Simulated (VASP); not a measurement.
# TiAl3 (I4/mmm) in VASP: further runs

The runs below take TiAl3 through single point, with PBE.

Program: VASP 6.6.1. These are calculated values, not measurements. Logs are shortened: lines on timing, memory, paths and dates and some standing lists are left out, and cuts for length are marked.

## 1. The cell of the first run

Symmetry: I4/mmm, No. 139, tetragonal system. Conventional cell: a = 3.845 Å, b = 3.845 Å, c = 8.624 Å, α = 90.00°, β = 90.00°, γ = 90.00°. Ti (site symmetry 4/mmm) has 12 Al at 2.72 to 2.89 Å within 3.6 Å. Al (site symmetry 4/mmm) has 4 Ti at 2.72 Å and 8 Al at 2.89 Å within 3.6 Å. Al (site symmetry -4m2) has 8 Al at 2.72 to 2.89 Å and 4 Ti at 2.89 Å within 3.6 Å.

## 2. Single point, PBE

INCAR reads:

```
SYSTEM = TiAl3
PREC = Accurate
ENCUT = 500
EDIFF = 1E-6
ISMEAR = 1
SIGMA = 0.1
LREAL = .False.
LASPH = .True.
NELM = 120
ALGO = Normal
ISIF = 2
LWAVE = .False.
LCHARG = .False.
GGA = PE
NBANDS = 18
GGA_COMPAT = .False.
```

KPOINTS reads:

```
regular mesh
0
Gamma
  14 14 14
  0 0 0
```

POSCAR reads:

```
TiAl3
1.0
   -1.9223757216      1.9223757216      4.3118575615
    1.9223757216     -1.9223757216      4.3118575615
    1.9223757216      1.9223757216     -4.3118575615
Ti Al
1 3
Direct
    0.0000000000      0.0000000000      0.0000000000
    0.5000000000      0.5000000000      0.0000000000
    0.7500000000      0.2500000000      0.5000000000
    0.2500000000      0.7500000000      0.5000000000
```

Potentials or basis: VASP PAW PBE potentials, release 64 (Ti_sv, Al).

Command:

```bash
$ cat potpaw_PBE.64/Ti_sv/POTCAR potpaw_PBE.64/Al/POTCAR > POTCAR
$ mpirun -np 1 vasp_std > vasp.out
```

OUTCAR:

```text
SYSTEM = TiAl3
   PREC = Accurate
   ENCUT = 500
   EDIFF = 1E-6
   ISMEAR = 1
   LREAL = .False.
   LASPH = .True.
   NELM = 120
   ISIF = 2
   GGA = PE

 ion  position               nearest neighbor table
   1  0.000  0.000  0.000-   2 2.72   2 2.72   2 2.72   2 2.72   4 2.89   3 2.89   4 2.89   4 2.89
                             3 2.89   3 2.89   4 2.89   3 2.89
   2  0.500  0.500  0.000-   1 2.72   1 2.72   1 2.72   1 2.72   4 2.89   3 2.89   4 2.89   3 2.89
                             4 2.89   4 2.89   3 2.89   3 2.89
   3  0.750  0.250  0.500-   4 2.72   4 2.72   4 2.72   4 2.72   2 2.89   1 2.89   2 2.89   1 2.89
                             2 2.89   2 2.89   1 2.89   1 2.89
   4  0.250  0.750  0.500-   3 2.72   3 2.72   3 2.72   3 2.72   2 2.89   1 2.89   2 2.89   2 2.89
                             1 2.89   1 2.89   2 2.89   1 2.89

  LATTYP: Found a body centered tetragonal cell.
 ALAT       =     3.8447514432
 C/A-ratio  =     2.2429837794

  Lattice vectors:

 A1 = (  -1.9223757216,   1.9223757216,   4.3118575615)
 A2 = (   1.9223757216,  -1.9223757216,   4.3118575615)
 A3 = (   1.9223757216,   1.9223757216,  -4.3118575615)

Analysis of symmetry for initial positions (statically):
=====================================================================
 Subroutine PRICEL returns:
 Original cell was already a primitive cell.

 Routine SETGRP: Setting up the symmetry group for a
 body centered tetragonal supercell.

 Subroutine GETGRP returns: Found 16 space group operations
 (whereof 16 operations were pure point group operations)
 out of a pool of 16 trial point group operations.

The static configuration has the point symmetry D_4h.

Analysis of symmetry for dynamics (positions and initial velocities):
=====================================================================
 Subroutine PRICEL returns:
 Original cell was already a primitive cell.

 Routine SETGRP: Setting up the symmetry group for a
 body centered tetragonal supercell.

 Subroutine GETGRP returns: Found 16 space group operations
 (whereof 16 operations were pure point group operations)
 out of a pool of 16 trial point group operations.

The dynamic configuration has the point symmetry D_4h.

 Subroutine INISYM returns: Found 16 space group operations
 (whereof 16 operations are pure point group operations),
 and found     1 'primitive' translations

----------------------------------------------------------------------------------------

                                     Primitive cell

  volume of cell :      63.7384

[... 95 lines left out ...]
   NSW    =      0    number of steps for IOM
   IBRION =     -1    ionic relax: 0-MD 1-quasi-New 2-CG
   NFREE  =      0    steps in history (QN), initial steepest desc. (CG)
   ISIF   =      2    stress and relaxation
   ISYM   =      2    0-nonsym 1-usesym 2-fastsym
   POTIM  = 0.5000    time-step for ionic-motion
   TEBEG  =    0.0;   TEEND  =   0.0 temperature during run
   PSTRESS=    0.0 pullay stress
   NELECT =      21.0000    total number of electrons
   NUPDOWN=      -1.0000    fix difference up-down
   EMIN   =  10.00;   EMAX   =-10.00  energy-range for DOS
   EFERMI =   0.00;   METHOD = LEGACY
   ISMEAR =     1;   SIGMA  =   0.10  broadening in eV -4-tet -1-fermi 0-gaus
   EFERMI_NEDOS =   21; number of points for ismear=-14 and -15
   IALGO  =     38    algorithm
   IMIX   =      4    mixing-type and parameters
     AMIX     =   0.40;   BMIX     =  1.00
     AMIX_MAG =   1.60;   BMIX_MAG =  1.00
  volume/ion in A,a.u.               =      15.93       107.53
  Fermi-wavevector in a.u.,A,eV,Ry     =   1.130701  2.136714 17.394828  1.278484
  Thomas-Fermi vector in A             =   2.267398
   LORBIT       =      0    0 simple, 1 ext, 2 COOP (PROOUT), +10 PAW based schemes
   GGA     = PE    functional components
   LHFCALC =     F    Hartree Fock is set to
   AEXX    =    0.0000 exact exchange contribution
   IVDW    =     0    specifies the selected vdW correction
   LEPSILON=     F    determine dielectric tensor
   LRPA    =     F    only Hartree local field effects (RPA)
 non-spin polarized calculation
 Methfessel and Paxton  Order N= 1 SIGMA  =   0.10
  energy-cutoff  :      500.00
  volume of cell :       63.74
 maximum number of plane-waves:      1636
 NGX is ok and might be reduce to    40

 number of electron      21.0000000 magnetization

 Free energy of the ion-electron system (eV)
  ---------------------------------------------------
  ext. energy  EPLUGINS =         0.00000000
  ---------------------------------------------------
  free energy    TOTEN  =       -20.66059765 eV

  energy without entropy =      -20.66042351  energy(sigma->0) =      -20.66053961

 E-fermi :   8.1777     XC(G=0): -10.7185

 val. band max:        8.1720739224   @ k =  -0.2857  -0.4286   0.2143
 cond. band min:       8.1782932755   @ k =  -0.2857   0.5000   0.2857
 fundamental gap:      0.0062193531
 Fermi energy:         8.1777475120

 k-point     1 :       0.0000    0.0000    0.0000
  band No.  band energies     occupation
      1     -48.3298      2.00000
      2     -24.6412      2.00000
      3     -24.6412      2.00000
      4     -24.5647      2.00000
      5      -1.8567      2.00000
      6       5.3133      2.00000
[... 481 lines left out ...]
      5      -0.4743      2.00000
      6       3.3081      2.00000
[... 10 lines left out ...]
     17      12.8751      0.00000
     18      13.8999      0.00000

 [... further k-points ...]

------------------------ aborting loop because EDIFF is reached ----------------------------------------

  FORCE on cell =-STRESS in cart. coord.  units (eV):
  Direction    XX          YY          ZZ          XY          YZ          ZX
  --------------------------------------------------------------------------------------
  -------------------------------------------------------------------------------------
  Total       -0.0354236     -0.0354236     -0.0473222      0.0000000      0.0000000      0.0000000
  in kB       -0.8904350     -0.8904350     -1.1895269      0.0000000      0.0000000      0.0000000
  external PRESSURE =      -0.9901323 kB  Pullay stress =       0.0000000 kB

 VOLUME and BASIS-vectors are now :
 -----------------------------------------------------------------------------
  energy-cutoff  :      500.00
  volume of cell :       63.74
      direct lattice vectors                 reciprocal lattice vectors
    -1.922375722  1.922375722  4.311857562     0.000000000  0.260094837  0.115959304
     1.922375722 -1.922375722  4.311857562     0.260094837  0.000000000  0.115959304
     1.922375722  1.922375722 -4.311857562     0.260094837  0.260094837  0.000000000

 POSITION                                       TOTAL-FORCE (eV/Angst)
 -----------------------------------------------------------------------------------
      0.00000      0.00000      0.00000        -0.000000      0.000000     -0.000000
      0.00000      0.00000      4.31186        -0.000000      0.000000     -0.000000
      0.00000      1.92238      2.15593         0.000000      0.000000      0.000000
      1.92238      0.00000      2.15593         0.000000     -0.000000     -0.000000
 -----------------------------------------------------------------------------------
    total drift:                               -0.000000     -0.000000     -0.000000

  FREE ENERGIE OF THE ION-ELECTRON SYSTEM (eV)
  ---------------------------------------------------
  free  energy   TOTEN  =       -20.6605976535 eV

  energy  without entropy=      -20.6604235133  energy(sigma->0) =      -20.66053961
```

stdout:

```text
POSCAR found type information on POSCAR TiAl
 POSCAR found :  2 types and       4 ions
 scaLAPACK will be used
 LDA part: xc-table for (Slater+PW92), standard interpolation
 POSCAR, INCAR and KPOINTS ok, starting setup
 FFT: planning ... GRIDC
 FFT: planning ... GRID_SOFT
 FFT: planning ... GRID
 WAVECAR not read
 entering main loop
```

It took 6.9 min on 1 thread of Oxide Virtual Turin-like, shared host; peak memory 0.38 GiB.

What came out:

```yaml
Free_energy: -20.6606 eV
Pressure: -0.1 GPa
Band_gap_on_the_k_mesh: zero (an odd number of electrons rules out a gap without spin polarisation)
```

## 3. Single point, PBE

INCAR reads:

```
  ALGO = Normal
  EDIFF = 1E-6
  ENCUT = 500
  GGA = PE
  GGA_COMPAT = F
  ISIF = 2
  ISMEAR = 1
  LASPH = T
  LCHARG = T
  LELF = T
  LREAL = F
  LVHAR = T
  LWAVE = F
  NBANDS = 56
  NELM = 120
  PREC = Accurate
  SIGMA = 0.1
```

KPOINTS reads:

```
k-points
0
Gamma
  6 6 4
```

POSCAR reads:

```
TiAl3
1.0
    3.8447514432      3.8447514432      0.0000000000
   -3.8447514432      3.8447514432      0.0000000000
    0.0000000000      0.0000000000      8.6237151230
Ti Al
4 12
Direct
    0.0000000000      0.0000000000      0.0000000000
    0.0000000000      0.5000000000      0.5000000000
    0.5000000000      0.0000000000      0.5000000000
    0.5000000000      0.5000000000      0.0000000000
    0.0000000000      0.0000000000      0.5000000000
    0.0000000000      0.5000000000      0.0000000000
    0.5000000000      0.0000000000      0.0000000000
    0.5000000000      0.5000000000      0.5000000000
    0.2500000000      0.2500000000      0.2500000000
    0.2500000000      0.7500000000      0.7500000000
    0.7500000000      0.2500000000      0.7500000000
    0.7500000000      0.7500000000      0.2500000000
    0.2500000000      0.2500000000      0.7500000000
    0.2500000000      0.7500000000      0.2500000000
    0.7500000000      0.2500000000      0.2500000000
    0.7500000000      0.7500000000      0.7500000000
```

Potentials or basis: VASP PAW PBE potentials, release 64 (Ti_sv, Al).

Command:

```bash
$ cat potpaw_PBE.64/Ti_sv/POTCAR potpaw_PBE.64/Al/POTCAR > POTCAR
$ mpirun -np 1 vasp_std > vasp.out
```

OUTCAR:

```text
EDIFF = 1E-6
   ENCUT = 500
   GGA = PE
   ISIF = 2
   ISMEAR = 1
   LASPH = T
   LREAL = F
   NELM = 120
   PREC = Accurate

 ion  position               nearest neighbor table
   1  0.000  0.000  0.000-   6 2.72   7 2.72   6 2.72   7 2.72  11 2.89  12 2.89  13 2.89  14 2.89
                            15 2.89  16 2.89   9 2.89  10 2.89
   2  0.000  0.500  0.500-   5 2.72   8 2.72   5 2.72   8 2.72  11 2.89  12 2.89  13 2.89  14 2.89
                            15 2.89  16 2.89   9 2.89  10 2.89
   3  0.500  0.000  0.500-   5 2.72   8 2.72   8 2.72   5 2.72  11 2.89  12 2.89  13 2.89  14 2.89
                            15 2.89  16 2.89   9 2.89  10 2.89
   4  0.500  0.500  0.000-   6 2.72   7 2.72   7 2.72   6 2.72  11 2.89  12 2.89  13 2.89  14 2.89
                            15 2.89  16 2.89   9 2.89  10 2.89
   5  0.000  0.000  0.500-   2 2.72   3 2.72   2 2.72   3 2.72  11 2.89  12 2.89  13 2.89  14 2.89
                            15 2.89  16 2.89   9 2.89  10 2.89
   6  0.000  0.500  0.000-   1 2.72   4 2.72   1 2.72   4 2.72  11 2.89  12 2.89  13 2.89  14 2.89
                            15 2.89  16 2.89   9 2.89  10 2.89
   7  0.500  0.000  0.000-   1 2.72   4 2.72   4 2.72   1 2.72  11 2.89  12 2.89  13 2.89  14 2.89
                            15 2.89  16 2.89   9 2.89  10 2.89
   8  0.500  0.500  0.500-   2 2.72   3 2.72   3 2.72   2 2.72  11 2.89  12 2.89  13 2.89  14 2.89
                            15 2.89  16 2.89   9 2.89  10 2.89
   9  0.250  0.250  0.250-  14 2.72  15 2.72  14 2.72  15 2.72   5 2.89   6 2.89   7 2.89   8 2.89
                             1 2.89   2 2.89   3 2.89   4 2.89
  10  0.250  0.750  0.750-  13 2.72  16 2.72  13 2.72  16 2.72   5 2.89   6 2.89   7 2.89   8 2.89
                             1 2.89   2 2.89   3 2.89   4 2.89
  11  0.750  0.250  0.750-  13 2.72  16 2.72  16 2.72  13 2.72   5 2.89   6 2.89   7 2.89   8 2.89
                             1 2.89   2 2.89   3 2.89   4 2.89
  12  0.750  0.750  0.250-  14 2.72  15 2.72  15 2.72  14 2.72   5 2.89   6 2.89   7 2.89   8 2.89
                             1 2.89   2 2.89   3 2.89   4 2.89
  13  0.250  0.250  0.750-  10 2.72  11 2.72  10 2.72  11 2.72   5 2.89   6 2.89   7 2.89   8 2.89
                             1 2.89   2 2.89   3 2.89   4 2.89
  14  0.250  0.750  0.250-   9 2.72  12 2.72   9 2.72  12 2.72   5 2.89   6 2.89   7 2.89   8 2.89
                             1 2.89   2 2.89   3 2.89   4 2.89
  15  0.750  0.250  0.250-   9 2.72  12 2.72  12 2.72   9 2.72   5 2.89   6 2.89   7 2.89   8 2.89
                             1 2.89   2 2.89   3 2.89   4 2.89
  16  0.750  0.750  0.750-  10 2.72  11 2.72  11 2.72  10 2.72   5 2.89   6 2.89   7 2.89   8 2.89
                             1 2.89   2 2.89   3 2.89   4 2.89
[... 205 lines left out ...]
  ---------------------------------------------------
  ext. energy  EPLUGINS =         0.00000000
  ---------------------------------------------------
  free energy    TOTEN  =       -82.68552018 eV

  energy without entropy =      -82.68740531  energy(sigma->0) =      -82.68614855

 E-fermi :   8.1780     XC(G=0): -10.7185

 val. band max:        8.1264371537   @ k =   0.3333   0.1667   0.2500
 cond. band min:       8.1915838621   @ k =   0.3333   0.1667   0.0000
 fundamental gap:      0.0651467084
 Fermi energy:         8.1780438342

 k-point     1 :       0.0000    0.0000    0.0000
  band No.  band energies     occupation
      1     -48.3394      2.00000
      2     -48.3394      2.00000
      3     -48.3371      2.00000
      4     -48.3371      2.00000
      5     -24.6782      2.00000
      6     -24.6782      2.00000
[... 1357 lines left out ...]
     53      10.7492      0.00000
     54      10.7492      0.00000

 [... further k-points ...]

 [bands above 54 left out]

------------------------ aborting loop because EDIFF is reached ----------------------------------------

  FORCE on cell =-STRESS in cart. coord.  units (eV):
  Direction    XX          YY          ZZ          XY          YZ          ZX
  --------------------------------------------------------------------------------------
  -------------------------------------------------------------------------------------
  Total       -0.0939560     -0.0939560      0.1303828      0.0000000      0.0000000      0.0000000
  in kB       -0.5904380     -0.5904380      0.8193512      0.0000000      0.0000000      0.0000000
  external PRESSURE =      -0.1205083 kB  Pullay stress =       0.0000000 kB

 VOLUME and BASIS-vectors are now :
 -----------------------------------------------------------------------------
  energy-cutoff  :      500.00
  volume of cell :      254.95
      direct lattice vectors                 reciprocal lattice vectors
     3.844751443  3.844751443  0.000000000     0.130047419  0.130047419  0.000000000
    -3.844751443  3.844751443  0.000000000    -0.130047419  0.130047419  0.000000000
     0.000000000  0.000000000  8.623715123     0.000000000  0.000000000  0.115959304

 POSITION                                       TOTAL-FORCE (eV/Angst)
 -----------------------------------------------------------------------------------
      0.00000      0.00000      0.00000         0.000000     -0.000000      0.000000
     -1.92238      1.92238      4.31186         0.000000     -0.000000      0.000000
      1.92238      1.92238      4.31186         0.000000     -0.000000     -0.000000
      0.00000      3.84475      0.00000         0.000000     -0.000000     -0.000000
      0.00000      0.00000      4.31186         0.000000     -0.000000      0.000000
     -1.92238      1.92238      0.00000         0.000000      0.000000      0.000000
[... 8 lines left out ...]
      1.92238      3.84475      2.15593        -0.000000     -0.000000      0.000000
      0.00000      5.76713      6.46779        -0.000000      0.000000      0.000000
 -----------------------------------------------------------------------------------
    total drift:                                0.000000     -0.000000     -0.000000

  FREE ENERGIE OF THE ION-ELECTRON SYSTEM (eV)
  ---------------------------------------------------
  free  energy   TOTEN  =       -82.6855201763 eV

  energy  without entropy=      -82.6874053106  energy(sigma->0) =      -82.68614855
```

stdout:

```text
POSCAR found type information on POSCAR TiAl
 POSCAR found :  2 types and      16 ions
 scaLAPACK will be used
 LDA part: xc-table for (Slater+PW92), standard interpolation
 POSCAR, INCAR and KPOINTS ok, starting setup
 FFT: planning ... GRIDC
 FFT: planning ... GRID_SOFT
 FFT: planning ... GRID
 WAVECAR not read
 entering main loop
```

Wall time 7.3 min (1 thread of Oxide Virtual Turin-like, shared host); peak memory 0.45 GiB.

What came out:

```
Free energy            : -82.6855 eV
Pressure               : 0.0 GPa
Band gap on the k mesh : zero (bands 42 and 43 overlap by 0.82 eV)
```

The gap in the log of VASP goes by the Fermi energy; the results here count the filled bands.